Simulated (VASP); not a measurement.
# Ge (Fd-3m) in VASP: elastic constants with PBEsol

Aim: the elastic constants of Ge with PBEsol.

Program: VASP 6.6.1. These are calculated values, not measurements. Logs are shortened: lines on timing, memory, paths and dates and some standing lists are left out, and cuts for length are marked.

### Step 1. The cell of the first run

Symmetry: Fd-3m, No. 227, cubic system. Conventional cell: a = 5.518 Å, b = 5.518 Å, c = 5.518 Å, α = 90.00°, β = 90.00°, γ = 90.00°. Within 3.2 Å of Ge (site symmetry -43m) lie 4 Ge at 2.39 Å.

### Step 2. Elastic constants, PBEsol

INCAR

```
SYSTEM = Ge
  PREC = Accurate
  ENCUT = 600
  EDIFF = 1E-8
  ISMEAR = 0
  SIGMA = 0.01
  LREAL = .False.
  LASPH = .True.
  NELM = 80
  ALGO = Normal
  ISIF = 3
  LWAVE = .False.
  LCHARG = .True.
  GGA = PS
  IBRION = 6
  NFREE = 2
  POTIM = 0.015
  NSW = 1
```

KPOINTS

```
Automatic mesh
0
Gamma
  14 14 14
  0 0 0
```

POSCAR

```
Ge
1.0
    0.0000000000      2.7589733415      2.7589733415
    2.7589733415      0.0000000000      2.7589733415
    2.7589733415      2.7589733415      0.0000000000
Ge
2
Direct
    0.5000000000      0.5000000000      0.5000000000
    0.7500000000      0.7500000000      0.7500000000
```

Potentials or basis: VASP PAW PBE potentials, release 64 (Ge_d).

Command:

```sh
> cat potpaw_PBE.64/Ge_d/POTCAR > POTCAR
> mpirun -np 1 vasp_std > vasp.out
```

OUTCAR:

```text
SYSTEM = Ge
   PREC = Accurate
   ENCUT = 600
   EDIFF = 1E-8
   ISMEAR = 0
   LREAL = .False.
   LASPH = .True.
   NELM = 80
   ISIF = 3
   GGA = PS
   IBRION = 6
   NFREE = 2
   POTIM = 0.015
   NSW = 1

 ion  position               nearest neighbor table
   1  0.500  0.500  0.500-   2 2.39   2 2.39   2 2.39   2 2.39
   2  0.750  0.750  0.750-   1 2.39   1 2.39   1 2.39   1 2.39

  LATTYP: Found a face centered cubic cell.
 ALAT       =     5.5179466830

  Lattice vectors:

 A1 = (   0.0000000000,   2.7589733415,   2.7589733415)
 A2 = (   2.7589733415,   0.0000000000,   2.7589733415)
 A3 = (   2.7589733415,   2.7589733415,   0.0000000000)

Analysis of symmetry for initial positions (statically):
=====================================================================
 Subroutine PRICEL returns:
 Original cell was already a primitive cell.

 Routine SETGRP: Setting up the symmetry group for a
 face centered cubic supercell.

 Subroutine GETGRP returns: Found 48 space group operations
 (whereof 24 operations were pure point group operations)
 out of a pool of 48 trial point group operations.

The static configuration has the point symmetry T_d .
 The point group associated with its full space group is O_h .

Analysis of symmetry for dynamics (positions and initial velocities):
=====================================================================
 Subroutine PRICEL returns:
 Original cell was already a primitive cell.

 Routine SETGRP: Setting up the symmetry group for a
 face centered cubic supercell.

 Subroutine GETGRP returns: Found 48 space group operations
 (whereof 24 operations were pure point group operations)
 out of a pool of 48 trial point group operations.

The dynamic configuration has the point symmetry T_d .
 The point group associated with its full space group is O_h .

 Subroutine INISYM returns: Found 48 space group operations
 (whereof 24 operations are pure point group operations),
 and found     1 'primitive' translations

----------------------------------------------------------------------------------------

                                     Primitive cell

  volume of cell :      42.0022

  direct lattice vectors                    reciprocal lattice vectors
     0.000000000  2.758973341  2.758973341    -0.181226833  0.181226833  0.181226833
     2.758973341  0.000000000  2.758973341     0.181226833 -0.181226833  0.181226833
     2.758973341  2.758973341  0.000000000     0.181226833  0.181226833 -0.181226833

  length of vectors
     3.901777518  3.901777518  3.901777518     0.313894082  0.313894082  0.313894082

  position of ions in fractional coordinates (direct lattice)
     0.500000000  0.500000000  0.500000000
     0.750000000  0.750000000  0.750000000

  ion indices of the primitive-cell ions
   primitive index   ion index
                 1           1
                 2           2

----------------------------------------------------------------------------------------

 KPOINTS: Automatic mesh

Automatic generation of k-mesh.
 Grid dimensions read from file:
 generate k-points for:   14   14   14

 Generating k-lattice:

  Cartesian coordinates                     Fractional coordinates (reciprocal lattice)
    -0.012944774  0.012944774  0.012944774     0.071428571  0.000000000  0.000000000
     0.012944774 -0.012944774  0.012944774     0.000000000  0.071428571  0.000000000
     0.012944774  0.012944774 -0.012944774     0.000000000  0.000000000  0.071428571

  Length of vectors
     0.022421006  0.022421006  0.022421006

  Shift w.r.t. Gamma in fractional coordinates (k-lattice)
     0.000000000  0.000000000  0.000000000

 Subroutine IBZKPT returns following result:
 ===========================================

 Found    104 irreducible k-points:

 Following reciprocal coordinates:
            Coordinates               Weight
  0.000000  0.000000  0.000000      1.000000
  0.071429  0.000000  0.000000      8.000000
  0.142857  0.000000  0.000000      8.000000
  0.214286  0.000000  0.000000      8.000000
  0.285714  0.000000  0.000000      8.000000
[... 49 lines left out ...]
   NELECT =      28.0000    total number of electrons
   NUPDOWN=      -1.0000    fix difference up-down
   EMIN   =  10.00;   EMAX   =-10.00  energy-range for DOS
   EFERMI =   0.00;   METHOD = LEGACY
   ISMEAR =     0;   SIGMA  =   0.01  broadening in eV -4-tet -1-fermi 0-gaus
   EFERMI_NEDOS =   21; number of points for ismear=-14 and -15
   IALGO  =     38    algorithm
   IMIX   =      4    mixing-type and parameters
     AMIX     =   0.40;   BMIX     =  1.00
     AMIX_MAG =   1.60;   BMIX_MAG =  1.00
  volume/ion in A,a.u.               =      21.00       141.72
  Fermi-wavevector in a.u.,A,eV,Ry     =   1.430112  2.702520 27.826906  2.045220
  Thomas-Fermi vector in A             =   2.549992
   LORBIT       =      0    0 simple, 1 ext, 2 COOP (PROOUT), +10 PAW based schemes
   GGA     = PS    functional components
   LHFCALC =     F    Hartree Fock is set to
   AEXX    =    0.0000 exact exchange contribution
   IVDW    =     0    specifies the selected vdW correction
   LEPSILON=     F    determine dielectric tensor
   LRPA    =     F    only Hartree local field effects (RPA)
 finite differences with symmetry
 non-spin polarized calculation
 Gauss-broadening in eV      SIGMA  =   0.01
  energy-cutoff  :      600.00
  volume of cell :       42.00
 maximum number of plane-waves:      1416
   NGX = 15   NGY = 15   NGZ = 15

--------------------------------------- Ionic step        1  -------------------------------------------

 number of electron      27.9999993 magnetization

 Free energy of the ion-electron system (eV)
  ---------------------------------------------------
  ext. energy  EPLUGINS =         0.00000000
  ---------------------------------------------------
  free energy    TOTEN  =        -9.80126451 eV

  energy without entropy =       -9.80126451  energy(sigma->0) =       -9.80126451

------------------------ aborting loop because EDIFF is reached ----------------------------------------

  FORCE on cell =-STRESS in cart. coord.  units (eV):
  Direction    XX          YY          ZZ          XY          YZ          ZX
  --------------------------------------------------------------------------------------
  -------------------------------------------------------------------------------------
  Total        1.8113456      1.8113456      1.8113456      0.0000000     -0.0000000     -0.0000000
  in kB       69.0938517     69.0938517     69.0938517      0.0000000     -0.0000000     -0.0000000
  external PRESSURE =      69.0938517 kB  Pullay stress =       0.0000000 kB
[... 89 lines left out ...]
  FREE ENERGIE OF THE ION-ELECTRON SYSTEM (eV)
  ---------------------------------------------------
  free  energy   TOTEN  =        -9.7696625777 eV

  energy  without entropy=       -9.7696625777  energy(sigma->0) =       -9.76966258

[... ionic steps 4 to 12 ...]

--------------------------------------- Ionic step       13  -------------------------------------------

 number of electron      27.9999994 magnetization

------------------------ aborting loop because EDIFF is reached ----------------------------------------
[... 67 lines left out ...]
--------------------------------------- Ionic step       15  -------------------------------------------

 number of electron      27.9999995 magnetization

 Free energy of the ion-electron system (eV)
  ---------------------------------------------------
  ext. energy  EPLUGINS =         0.00000000
  ---------------------------------------------------
  free energy    TOTEN  =        -9.79977343 eV

  energy without entropy =       -9.79977343  energy(sigma->0) =       -9.79977343

 E-fermi :   5.8312     XC(G=0): -10.4902

 val. band max:        5.6969379658   @ k =   0.0000   0.0000   0.0000
 cond. band min:       5.9650063158   @ k =   0.5000   0.0000   0.0000
 fundamental gap:      0.2680683500
 Fermi energy:         5.8312269225

 k-point     1 :       0.0000    0.0000    0.0000
  band No.  band energies     occupation
      1     -19.2672      2.00000
      2     -19.2631      2.00000
      3     -19.2587      2.00000
      4     -19.2201      2.00000
      5     -19.2200      2.00000
      6     -18.9653      2.00000
[... 481 lines left out ...]
      5     -19.1564      2.00000
      6     -19.0411      2.00000
[... 10 lines left out ...]
     17      10.5711      0.00000
     18      10.6949      0.00000

 [... further k-points ...]

------------------------ aborting loop because EDIFF is reached ----------------------------------------

  FORCE on cell =-STRESS in cart. coord.  units (eV):
  Direction    XX          YY          ZZ          XY          YZ          ZX
  --------------------------------------------------------------------------------------
  -------------------------------------------------------------------------------------
  Total        1.8058593      1.8094670      1.8094670      0.0000000     -0.1730047      0.0000000
  in kB       68.8845757     69.0221929     69.0221929      0.0000000     -6.5992699      0.0000000
  external PRESSURE =      68.9763205 kB  Pullay stress =       0.0000000 kB
[... 17 lines left out ...]
  FREE ENERGIE OF THE ION-ELECTRON SYSTEM (eV)
  ---------------------------------------------------
  free  energy   TOTEN  =        -9.7997734341 eV

  energy  without entropy=       -9.7997734341  energy(sigma->0) =       -9.79977343

 INTERNAL STRAIN TENSORS FROM STRAINED CELLS
 ============================================

 INTERNAL STRAIN TENSOR FOR ION    1 for displacements in x,y,z  (eV/Angst):
          X           Y           Z          XY          YZ          ZX
  --------------------------------------------------------------------------------
  x     0.00000     0.00000     0.00000     0.00000    11.53106     0.00000
  y     0.00000    -0.00000    -0.00000    -0.00000     0.00000    11.53418
  z     0.00000     0.00000     0.00000    11.53142     0.00000     0.00000

 INTERNAL STRAIN TENSORS FROM DISPLACED ATOMS
 ============================================

 INTERNAL STRAIN TENSOR FOR ION    1 for displacements in x,y,z  (eV/Angst):
          X           Y           Z          XY          YZ          ZX
  --------------------------------------------------------------------------------
  x     0.00000     0.00000     0.00000     0.00000    11.53228     0.00000
  y     0.00000    -0.00000     0.00000     0.00000     0.00000    11.53228
  z     0.00000     0.00000     0.00000    11.53228     0.00000     0.00000

 INTERNAL STRAIN TENSOR FOR ION    2 for displacements in x,y,z  (eV/Angst):
          X           Y           Z          XY          YZ          ZX
  --------------------------------------------------------------------------------
  x    -0.00000    -0.00000    -0.00000     0.00000   -11.53228     0.00000
  y    -0.00000     0.00000    -0.00000     0.00000     0.00000   -11.53228
  z    -0.00000    -0.00000    -0.00000   -11.53228     0.00000     0.00000

 Eigenvectors and eigenvalues of the dynamical matrix
 ----------------------------------------------------

   1 f  =    9.451911 THz    59.388108 2PiTHz  315.281812 cm-1    39.089945 meV
             X         Y         Z           dx          dy          dz
      2.758973  2.758973  2.758973     0.000000   -0.707107    0.000000
      4.138460  4.138460  4.138460     0.000000    0.707107    0.000000
[... 21 lines left out ...]
   6 f  =    0.000000 THz     0.000000 2PiTHz    0.000000 cm-1     0.000000 meV
             X         Y         Z           dx          dy          dz
      2.758973  2.758973  2.758973     0.000000    0.000000    0.707107
      4.138460  4.138460  4.138460     0.000000    0.000000    0.707107

--------------------------------------------------------------------------------------------------------

 ELASTIC MODULI CONTR FROM IONIC RELAXATION (kBar)
 Direction    XX          YY          ZZ          XY          YZ          ZX
 --------------------------------------------------------------------------------
 XX          -0.0000     -0.0000     -0.0000     -0.0000     -0.0000     -0.0000
 YY          -0.0000     -0.0000     -0.0000     -0.0000     -0.0000      0.0000
 ZZ          -0.0000     -0.0000     -0.0000     -0.0000     -0.0000     -0.0000
 XY          -0.0000     -0.0000     -0.0000   -382.2647      0.0000      0.0000
 YZ          -0.0000     -0.0000     -0.0000      0.0000   -382.2647      0.0000
 ZX          -0.0000      0.0000     -0.0000      0.0000      0.0000   -382.2647
 --------------------------------------------------------------------------------

 TOTAL ELASTIC MODULI (kBar)
 Direction    XX          YY          ZZ          XY          YZ          ZX
 --------------------------------------------------------------------------------
 XX        1417.2813    668.0072    668.0072     -0.0000     -0.0000     -0.0000
 YY         668.0072   1417.2813    668.0072     -0.0000     -0.0000      0.0000
 ZZ         668.0072    668.0072   1417.2813     -0.0000     -0.0000     -0.0000
 XY          -0.0000     -0.0000     -0.0000    679.0663     -0.0000      0.0000
 YZ          -0.0000     -0.0000     -0.0000     -0.0000    679.0663      0.0000
 ZX          -0.0000      0.0000     -0.0000      0.0000      0.0000    679.0663
 --------------------------------------------------------------------------------
```

Run time: 89 min. Hardware: 1 thread of Oxide Virtual Turin-like, shared host; peak memory 0.92 GiB.

What came out:

* Elastic constants C11, C12, C44: 149, 74, 68 GPa
* Voigt bulk modulus: 99 GPa
* Highest phonon frequency at Γ: 315 cm⁻¹

Phonon frequencies in cm⁻¹ (negative: imaginary):
```csv
q point,frequencies
"(0.000, 0.000, 0.000)",0 0 0 315 315 315
```

Elastic tensor in Voigt notation (GPa, in the Cartesian axes of the cell as first typed):
```
149  74  74   0   0   0
 74 149  74   0   0   0
 74  74 149   0   0   0
  0   0   0  68   0   0
  0   0   0   0  68   0
  0   0   0   0   0  68
```

Clamped-ion elastic tensor (GPa):
```
149  74  74   0   0   0
 74 149  74   0   0   0
 74  74 149   0   0   0
  0   0   0 106   0   0
  0   0   0   0 106   0
  0   0   0   0   0 106
```

Note on the elastic constants: the cell is under a pressure of 6.9 GPa, the mean of the first three numbers on OUTCAR's first "in kB" line. With IBRION = 6, VASP's tables follow a convention in which the nine constants of the upper-left block (C11, C12, …, C33) lack the cell's pressure, while stability, moduli and sound speeds follow from the slopes of stress against strain, which include it. So 6.9 GPa was added to those nine, and the others, such as C44, are unchanged. That makes C11 149 GPa in place of 142, and the Voigt bulk modulus 99 GPa in place of 92. The table in the OUTCAR excerpt is as VASP printed it.

Caveat: the cell is under stress, which shifts elastic constants; the PAW data sets were made with another functional, which shifts forces and pressure a little.
